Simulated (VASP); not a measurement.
**Cs: electric field gradients with PBE**

Cs:

```
Cs
1.0
    -3.02250    3.02250    3.02250
     3.02250   -3.02250    3.02250
     3.02250    3.02250   -3.02250
Cs
1
Direct
  0.00000 0.00000 0.00000
```

```
Program                : VASP 6.6.1
Task                   : electric field gradients
Functional             : PBE
Potentials or basis    : VASP PAW PBE potentials, release 64 (Cs_sv)
Cutoff                 : 520 eV
k mesh                 : 3 × 3 × 3
Occupations            : fermi-dirac, width 0.05 eV
Spin                   : no spin polarisation
Dipole correction      : no
Further INCAR settings : ALGO = Normal; EDIFF = 1e-08; NBANDS = 10
```

```yaml
Pressure: 0.0 GPa
Band_gap_on_the_k_mesh: zero (an odd number of electrons rules out a gap without spin polarisation)
Largest_electric_field_gradient_by_atom: under 0.05 V/Å² on every atom
```

Levels at points of the mesh, in eV from the Fermi level:
```
           k point  band 2  band 3  band 4  band 5  band 6  band 7
(0.00, 0.00, 0.00)  -10.69  -10.69  -10.69   -1.83    2.40    2.40
```

It took 4.2 s on 1 thread of Intel(R) Xeon(R) 6975P-C (Granite Rapids) (shared host), peak memory 0.22 GiB.

Caveat: the k points lie up to 0.49 Å⁻¹ apart, too coarse for converged energies and pressures of a metal; spin-orbit coupling is left out, which moves the levels of the heavy elements.
